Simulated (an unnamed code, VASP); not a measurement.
## One calculation of LiCl, two programs

File INCAR:

```
PREC = Accurate ; ENCUT = 750
EDIFF = 1E-7 ; ISMEAR = 0
SIGMA = 0.02 ; LREAL = F
LASPH = T ; NELM = 120
ALGO = Normal ; ISIF = 3
LWAVE = F ; LCHARG = F
IBRION = 2 ; NSW = 100
EDIFFG = -0.005 ; GGA_COMPAT = F
NELMIN = 4
```

File KPOINTS:

```
regular mesh
0
Gamma
  8 8 8
```

The input POSCAR:

```
LiCl
1.0
    0.0000000000      2.5647600000      2.5647600000
    2.5647600000      0.0000000000      2.5647600000
    2.5647600000      2.5647600000      0.0000000000
Li Cl
1 1
Direct
    0.0000000000      0.0000000000      0.0000000000
    0.5000000000      0.5000000000      0.5000000000
```

Input for the unnamed code:

```yaml
crystal:
  lattice:
    - [0.0, 2.56476, 2.56476]
    - [2.56476, 0.0, 2.56476]
    - [2.56476, 2.56476, 0.0]
  atoms:
    - { symbol: Li, position: [0.0, 0.0, 0.0] }
    - { symbol: Cl, position: [0.5, 0.5, 0.5] }
basis:
  ecutwfc: 420
kpoints:
  mp_grid: { grid: [8, 8, 8] }
hamiltonian:
  xc: lda
scf:
  occupations: { method: gaussian, width: 0.02 }
output:
  forces: true
  stress: true
  eigenvalues: true
relax:
  adjacent_minimum: "off"
  f_tol: 0.005
  max_steps: 80
  cell: { stress_tol: 0.05 }
```

Alike in both runs: task relaxation of cell and atoms; functional LDA; k mesh 8 × 8 × 8; occupations gaussian, width 0.02 eV; no spin polarisation.

|  | VASP | unnamed code |
| --- | --- | --- |
| version | VASP 6.6.1 | unnamed code |
| potentials or method | VASP PAW LDA potentials, release 64 (Li_sv, Cl) | scalar-relativistic, plane waves, PAW |
| plane-wave cutoff (eV) | 750 | 420 |
| valence electrons in the cell | 10 | 10 |

The unnamed code gave:

- gap on the k mesh at the Fermi level, each at its own relaxed structure (eV): 6.49
- relaxed volume (Å³/atom): 15.29
- relaxed length of the cell vector where the two differ most in proportion (Å): 3.510

Q: Which values does VASP return?

A: gap on the k mesh at the Fermi level, each at its own relaxed structure (eV): 6.52; relaxed volume (Å³/atom): 15.27; relaxed length of the cell vector where the two differ most in proportion (Å): 3.509.

LDA's correlation is that of Perdew and Zunger in VASP and of Perdew and Wang (1992) in the unnamed code.

How long it took:

- unnamed code: 3.2 s of wall time on 1 thread of an Arm Neoverse V2, started by `dft run input.yaml --threads 1 --pin off --max-ram 1228MiB --backend cpu --events-out ev --progress --plain --runs-dir out`.

Each time is that of a single run on a shared host, so it is rough. The unnamed code's time covers its whole relaxation, of 5 steps. The unnamed code was a development build. These times show the scale of the cost.
